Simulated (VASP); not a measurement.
## Hf3H4: single point with PBE

The system is Hf3H4.

```
Hf H
1.0
     4.42413    0.00000    0.00000
    -2.21206    3.83141    0.00000
     0.00000    0.00000    4.83628
Hf H
3 4
Cartesian
  0.0000 2.5543 2.4181
  2.2121 1.2771 2.4181
  0.0000 0.0000 0.0000
  0.0000 0.0000 1.8469
  0.0000 0.0000 2.9894
  0.0000 2.5543 0.0000
  2.2121 1.2771 0.0000
```

The cell was generated, and may not be a known phase.

| Item | Value |
| --- | --- |
| Program | VASP 6.6.1 |
| Task | single point |
| Functional | PBE |
| Potentials or basis | VASP PAW PBE potentials, release 64 (Hf_pv, H) |
| Cutoff | 500 eV |
| k mesh | 5 × 5 × 3 |
| Occupations | gaussian, width 0.2 eV |
| Spin | no spin polarisation |

```
Pressure               : -0.6 GPa
Largest force          : 0.008 eV/Å
Band gap on the k mesh : zero (bands 17 and 18 overlap by 0.02 eV)
```

Forces in eV/Å, atoms in the order of the input:
```
Hf   0.000  0.000  0.000
Hf   0.000  0.000  0.000
Hf   0.000  0.000  0.000
H    0.000  0.000  0.008
H    0.000  0.000 -0.008
H    0.000  0.000  0.000
H    0.000  0.000  0.000
```

Levels at points of the mesh, in eV from the Fermi level:
```
           k point  band 15  band 16  band 17  band 18  band 19  band 20
(0.00, 0.00, 0.00)    -0.10    -0.05    -0.05     0.07     0.07     0.33
```

Wall time 24 s on 1 thread of Intel(R) Xeon(R) Processor (Emerald Rapids) (shared host), peak memory 0.19 GiB.

Caveat: the k points lie up to 0.43 Å⁻¹ apart; spin-orbit coupling is left out, which moves the levels of the heavy elements.
